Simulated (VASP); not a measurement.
Set up this calculation in VASP 6.6.1, as the native input.

| Quantity | Value |
| --- | --- |
| Task | relaxation of cell and atoms |
| Functional | PBE |
| Potentials or basis | VASP PAW PBE potentials, release 64 (Al, Co) |
| Cutoff | 600 eV |
| k mesh | 20 × 20 × 20 |
| Occupations | gaussian, width 0.1 eV |
| Spin | no spin polarisation |
| Dipole correction | no |
| Further INCAR settings | ALGO = Normal; EDIFF = 1e-07; IBRION = 2; EDIFFG = -0.01; NSW = 100; ISIF = 3 |

The structure of AlCo lies in POSCAR:

```
AlCo
1.0
    2.8522915584      0.0000000000      0.0000000000
    0.0000000000      2.8522915584      0.0000000000
    0.0000000000      0.0000000000      2.8522915584
Al Co
1 1
Direct
    0.5000000000      0.5000000000      0.5000000000
    0.0000000000      0.0000000000      0.0000000000
```

These files were run (other wordings do the same):

INCAR

```
SYSTEM = AlCo
PREC     = Accurate       ! precision mode
ENCUT    = 600            ! plane-wave cutoff, eV
EDIFF    = 1E-7           ! SCF threshold, eV
ISMEAR   = 0              ! smearing method
SIGMA    = 0.1            ! smearing width, eV
LREAL    = .False.        ! projectors in reciprocal space
LASPH    = .True.         ! aspherical terms in the spheres
NELM     = 100            ! most SCF steps
ALGO     = Normal         ! electronic algorithm
ISIF     = 3              ! what is computed and relaxed
LWAVE    = .False.        ! write WAVECAR
LCHARG   = .False.        ! write CHGCAR
GGA      = PE             ! functional
IBRION   = 2              ! ionic algorithm
NSW      = 100            ! ionic steps
EDIFFG   = -0.01          ! ionic threshold
```

KPOINTS

```
regular mesh
0
Gamma
  20 20 20
  0 0 0
```

Potentials or basis: VASP PAW PBE potentials, release 64 (Al, Co).

Launch:

```sh
$ cat potpaw_PBE.64/Al/POTCAR potpaw_PBE.64/Co/POTCAR > POTCAR
$ mpirun -np 1 vasp_std > vasp.out
```

It gave:

| Item | Value |
| --- | --- |
| Relaxed volume | 11.59 Å³/atom |
| Relaxed cell | a = 2.851 Å, b = 2.851 Å, c = 2.851 Å, α = 90.00°, β = 90.00°, γ = 90.00° |
| Space group after relaxing (to 0.1 Å) | Pm-3m (No. 221) |
| Energy gained by relaxing | 0.0 meV/atom |
| Ionic steps | 3 |
| Pressure after relaxing | 0.0 GPa |
| Band gap on the k mesh | zero (bands 6 and 7 overlap by 2.63 eV) |

Caveat: the run has no spin polarisation.

Wall time 47 s on 1 thread of Intel(R) Xeon(R) 6975P-C (Granite Rapids), with other jobs on the host, peak memory 0.22 GiB.
